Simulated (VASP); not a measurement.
# Sn2Pb (P-1) in VASP: single point with PBE

Aim: the single point of Sn2Pb with PBE.

Everything below comes from runs of VASP 6.6.1. Logs are shortened: lines on timing, memory, paths and dates and some standing lists are left out, and cuts for length are marked.

## Step 1: The cell of the first run

The typed cell holds 3 atoms: a = 3.366 Å, b = 5.245 Å, c = 5.650 Å, α = 117.67°, β = 94.44°, γ = 90.01°.

## Step 2: Single point, PBE

Contents of INCAR:

```
PREC = Accurate
ENCUT = 520
EDIFF = 1E-6
ISMEAR = 0
SIGMA = 0.1
LREAL = False
LASPH = True
NELM = 100
ALGO = Fast
ISIF = 2
LWAVE = False
LCHARG = False
GGA = PE
NBANDS = 28
```

Contents of KPOINTS:

```
Automatic mesh
0
Gamma
  10 8 8
```

Contents of POSCAR:

```
Sn2Pb
1.0
    3.3654813050     -0.0001058853      0.0132022249
   -0.0000868617      5.2451025512     -0.0554260143
   -0.4571659863     -2.5712217812      5.0103285108
Sn Pb
2 1
Direct
    0.9406094824      0.8356188469      0.6712199930
    0.0593905176      0.1643811531      0.3287800070
    0.5000000000      0.5000000000      0.0000000000
```

Potentials or basis: VASP PAW PBE potentials, release 64 (Sn_d, Pb_d).

Started as:

```bash
$ cat potpaw_PBE.64/Sn_d/POTCAR potpaw_PBE.64/Pb_d/POTCAR > POTCAR
$ mpirun -np 1 vasp_std > vasp.out
```

OUTCAR:

```text
PREC = Accurate
   ENCUT = 520
   EDIFF = 1E-6
   ISMEAR = 0
   LREAL = False
   LASPH = True
   NELM = 100
   ISIF = 2
   GGA = PE

 ion  position               nearest neighbor table
   1  0.941  0.836  0.671-   2 3.18   2 3.18   2 3.28   3 3.49   3 3.49   3 3.55   3 3.55   3 3.55

   2  0.059  0.164  0.329-   1 3.18   1 3.18   1 3.28   3 3.49   3 3.49   3 3.55   3 3.55   3 3.55

   3  0.500  0.500  0.000-   2 3.49   1 3.49   2 3.49   1 3.49   2 3.55   1 3.55   1 3.55   2 3.55
                             2 3.55   1 3.55

  LATTYP: Found a triclinic cell.
 ALAT       =     5.6488739842
 B/A-ratio  =     0.9285736250
 C/A-ratio  =     0.5957837281
 COS(alpha) =     0.0000894704
 COS(beta)  =     0.0775192269
 COS(gamma) =     0.4640540009

  Lattice vectors:

 A1 = (  -0.4572528480,   2.6738807700,   4.9549024965)
 A2 = (  -0.0000868617,   5.2451025512,  -0.0554260143)
 A3 = (  -3.3654813050,   0.0001058853,  -0.0132022249)

Analysis of symmetry for initial positions (statically):
=====================================================================
 Subroutine PRICEL returns:
 Original cell was already a primitive cell.

 Routine SETGRP: Setting up the symmetry group for a
 triclinic supercell.

 Subroutine GETGRP returns: Found  2 space group operations
 (whereof  2 operations were pure point group operations)
 out of a pool of  2 trial point group operations.

The static configuration has the point symmetry S_2 .

Analysis of symmetry for dynamics (positions and initial velocities):
=====================================================================
 Subroutine PRICEL returns:
 Original cell was already a primitive cell.

 Routine SETGRP: Setting up the symmetry group for a
 triclinic supercell.

 Subroutine GETGRP returns: Found  2 space group operations
 (whereof  2 operations were pure point group operations)
 out of a pool of  2 trial point group operations.

The dynamic configuration has the point symmetry S_2 .

 Subroutine INISYM returns: Found  2 space group operations
 (whereof  2 operations are pure point group operations),
 and found     1 'primitive' translations

----------------------------------------------------------------------------------------

                                     Primitive cell

  volume of cell :      87.9958

  direct lattice vectors                    reciprocal lattice vectors
     3.365481305 -0.000105885  0.013202225     0.297027422  0.000292901  0.027252494
    -0.000086862  5.245102551 -0.055426014    -0.000379738  0.191693206  0.098339289
    -0.457165986 -2.571221781  5.010328511    -0.000786869  0.002119806  0.200603765

  length of vectors
     3.365507202  5.245395392  5.650095041     0.298275165  0.215446153  0.200616508

  position of ions in fractional coordinates (direct lattice)
     0.940609482  0.835618847  0.671219993
     0.059390518  0.164381153  0.328780007
     0.500000000  0.500000000  0.000000000

  ion indices of the primitive-cell ions
   primitive index   ion index
                 1           1
                 2           2
                 3           3

----------------------------------------------------------------------------------------

 KPOINTS: Automatic mesh

Automatic generation of k-mesh.
 Grid dimensions read from file:
 generate k-points for:   10    8    8

 Generating k-lattice:

  Cartesian coordinates                     Fractional coordinates (reciprocal lattice)
     0.029702742  0.000029290  0.002725249     0.100000000  0.000000000 -0.000000000
    -0.000047467  0.023961651  0.012292411    -0.000000000  0.125000000 -0.000000000
    -0.000098359  0.000264976  0.025075471    -0.000000000  0.000000000  0.125000000

  Length of vectors
     0.029827516  0.026930769  0.025077063

  Shift w.r.t. Gamma in fractional coordinates (k-lattice)
     0.000000000  0.000000000  0.000000000

 Subroutine IBZKPT returns following result:
 ===========================================

 Found    324 irreducible k-points:

 Following reciprocal coordinates:
            Coordinates               Weight
  0.000000  0.000000  0.000000      1.000000
  0.100000 -0.000000  0.000000      2.000000
  0.200000 -0.000000  0.000000      2.000000
  0.300000  0.000000  0.000000      2.000000
  0.400000  0.000000  0.000000      2.000000
  0.500000  0.000000  0.000000      1.000000
[... 16 lines left out ...]
 -0.400000  0.250000 -0.000000      2.000000
 -0.300000  0.250000  0.000000      2.000000
 [... further k-points ...]
   k-points           NKPTS =    324   k-points in BZ     NKDIM =    324   number of bands    NBANDS=     28
   number of dos      NEDOS =    301   number of ions     NIONS =      3
   total plane-waves  NPLWV =  47040
   dimension x,y,z NGX =    28 NGY =   40 NGZ =   42
   dimension x,y,z NGXF=    56 NGYF=   80 NGZF=   84
   ions per type =               2   1
   NGX,Y,Z   is equivalent  to a cutoff of  13.83, 12.68, 12.36 a.u.
   NGXF,Y,Z  is equivalent  to a cutoff of  27.66, 25.35, 24.72 a.u.
 SYSTEM =  unknown system
   PREC   = accura    normal or accurate (medium, high low for compatibility)
   ISTART =      0    job   : 0-new  1-cont  2-samecut
   ICHARG =      2    charge: 1-file 2-atom 10-const
   ISPIN  =      1    spin polarized calculation?
   LNONCOLLINEAR =      F non collinear calculations
   LSORBIT =      F    spin-orbit coupling
   LASPH  =      T    aspherical Exc in radial PAW
   ENCUT  =  520.0 eV  38.22 Ry    6.18 a.u.   6.26  9.75 10.51*2*pi/ulx,y,z
   NELM   =    100;   NELMIN=  2; NELMDL= -5     # of ELM steps
   EDIFF  = 0.1E-05   stopping-criterion for ELM
   LREAL  =      F    real-space projection
   EDIFFG = 0.1E-04   stopping-criterion for IOM
   NSW    =      0    number of steps for IOM
   IBRION =     -1    ionic relax: 0-MD 1-quasi-New 2-CG
   NFREE  =      0    steps in history (QN), initial steepest desc. (CG)
   ISIF   =      2    stress and relaxation
   ISYM   =      2    0-nonsym 1-usesym 2-fastsym
   POTIM  = 0.5000    time-step for ionic-motion
   TEBEG  =    0.0;   TEEND  =   0.0 temperature during run
   PSTRESS=    0.0 pullay stress
   NELECT =      42.0000    total number of electrons
   NUPDOWN=      -1.0000    fix difference up-down
   EMIN   =  10.00;   EMAX   =-10.00  energy-range for DOS
   EFERMI =   0.00;   METHOD = LEGACY
   ISMEAR =     0;   SIGMA  =   0.10  broadening in eV -4-tet -1-fermi 0-gaus
   EFERMI_NEDOS =   21; number of points for ismear=-14 and -15
   IALGO  =     68    algorithm
   IMIX   =      4    mixing-type and parameters
     AMIX     =   0.40;   BMIX     =  1.00
     AMIX_MAG =   1.60;   BMIX_MAG =  1.00
  volume/ion in A,a.u.               =      29.33       197.94
  Fermi-wavevector in a.u.,A,eV,Ry     =   1.279393  2.417702 22.270641  1.636846
  Thomas-Fermi vector in A             =   2.411881
   LORBIT       =      0    0 simple, 1 ext, 2 COOP (PROOUT), +10 PAW based schemes
   GGA     = PE    functional components
   LHFCALC =     F    Hartree Fock is set to
   AEXX    =    0.0000 exact exchange contribution
   IVDW    =     0    specifies the selected vdW correction
   LEPSILON=     F    determine dielectric tensor
   LRPA    =     F    only Hartree local field effects (RPA)
 non-spin polarized calculation
 RMM-DIIS sequential band-by-band and
 Gauss-broadening in eV      SIGMA  =   0.10
  energy-cutoff  :      520.00
  volume of cell :       88.00
 maximum number of plane-waves:      2391
 NGX is ok and might be reduce to    28

 number of electron      41.9999991 magnetization

 Free energy of the ion-electron system (eV)
  ---------------------------------------------------
  ext. energy  EPLUGINS =         0.00000000
  ---------------------------------------------------
  free energy    TOTEN  =       -11.10503527 eV

  energy without entropy =      -11.09703509  energy(sigma->0) =      -11.10103518

 E-fermi :   7.3314     XC(G=0): -10.1151

 val. band max:        7.3297269645   @ k =  -0.3000   0.3750   0.3750
 cond. band min:       7.3405058553   @ k =  -0.4000   0.2500   0.2500
 fundamental gap:      0.0107788908
 Fermi energy:         7.3314448148

 k-point     1 :       0.0000    0.0000    0.0000
  band No.  band energies     occupation
      1     -14.1697      2.00000
      2     -14.1262      2.00000
      3     -14.1016      2.00000
      4     -14.0840      2.00000
      5     -14.0602      2.00000
      6     -14.0592      2.00000
[... 20 lines left out ...]
     27      15.1316      0.00000
     28      15.2545      0.00000

 k-point     2 :       0.1000   -0.0000    0.0000
  band No.  band energies     occupation
      1     -14.1568      2.00000
      2     -14.1261      2.00000
      3     -14.0891      2.00000
      4     -14.0841      2.00000
      5     -14.0649      2.00000
      6     -14.0602      2.00000
[... 20 lines left out ...]
     27      14.7053      0.00000
     28      15.6810      0.00000

 k-point     3 :       0.2000   -0.0000    0.0000
  band No.  band energies     occupation
      1     -14.1262      2.00000
      2     -14.1235      2.00000
      3     -14.0847      2.00000
      4     -14.0778      2.00000
      5     -14.0774      2.00000
      6     -14.0464      2.00000
[... 20 lines left out ...]
     27      13.6928      0.00000
     28      15.0511      0.00000

 k-point     4 :       0.3000    0.0000    0.0000
  band No.  band energies     occupation
      1     -14.1269      2.00000
      2     -14.0936      2.00000
      3     -14.0911      2.00000
      4     -14.0893      2.00000
      5     -14.0793      2.00000
      6     -14.0430      2.00000
[... 578 lines left out ...]
     27      11.5801      0.00000
     28      12.7777      0.00000

 k-point    23 :      -0.4000    0.2500   -0.0000
  band No.  band energies     occupation
      1     -14.1322      2.00000
      2     -14.1142      2.00000
      3     -14.0976      2.00000
      4     -14.0949      2.00000
      5     -14.0674      2.00000
      6     -14.0506      2.00000
[... 20 lines left out ...]
     27      11.4759      0.00000
     28      13.1799      0.00000

 k-point    24 :      -0.3000    0.2500    0.0000
  band No.  band energies     occupation
      1     -14.1333      2.00000
      2     -14.1111      2.00000
      3     -14.0920      2.00000
      4     -14.0857      2.00000
      5     -14.0790      2.00000
      6     -14.0429      2.00000
[... 20 lines left out ...]
     27      12.4003      0.00000
     28      14.1395      0.00000

 [... further k-points ...]
[... 5 lines left out ...]
  --------------------------------------------------------------------------------------
  -------------------------------------------------------------------------------------
  Total       -0.0325410     -0.0225380     -0.0401775     -0.0001027      0.0027751     -0.0024181
  in kB       -0.5924869     -0.4103597     -0.7315288     -0.0018700      0.0505271     -0.0440268
  external PRESSURE =      -0.5781252 kB  Pullay stress =       0.0000000 kB

 VOLUME and BASIS-vectors are now :
 -----------------------------------------------------------------------------
  energy-cutoff  :      520.00
  volume of cell :       88.00
      direct lattice vectors                 reciprocal lattice vectors
     3.365481305 -0.000105885  0.013202225     0.297027422  0.000292901  0.027252494
    -0.000086862  5.245102551 -0.055426014    -0.000379738  0.191693206  0.098339289
    -0.457165986 -2.571221781  5.010328511    -0.000786869  0.002119806  0.200603765

 POSITION                                       TOTAL-FORCE (eV/Angst)
 -----------------------------------------------------------------------------------
      2.85867      2.65695      3.32914         0.001038     -0.000047     -0.002294
      0.04956      0.01682      1.63897        -0.001038      0.000047      0.002294
      1.68270      2.62250     -0.02111         0.000000     -0.000000     -0.000000
 -----------------------------------------------------------------------------------
    total drift:                                0.000000      0.000000     -0.000000

  FREE ENERGIE OF THE ION-ELECTRON SYSTEM (eV)
  ---------------------------------------------------
  free  energy   TOTEN  =       -11.1050352686 eV

  energy  without entropy=      -11.0970350934  energy(sigma->0) =      -11.10103518
```

Wall time 23 min (1 thread of AMD EPYC 9755, shared host); peak memory 0.71 GiB.

Results:

```yaml
Free_energy: -11.1050 eV
Pressure: -0.1 GPa
Band_gap_on_the_k_mesh: zero (bands 21 and 22 overlap by 4.09 eV)
```

Forces in eV/Å, atoms in the order of the input:
```
Sn   0.001  0.000 -0.002
Sn  -0.001  0.000  0.002
Pb   0.000  0.000  0.000
```

Caveat: spin-orbit coupling is left out, which moves the levels of the heavy elements.
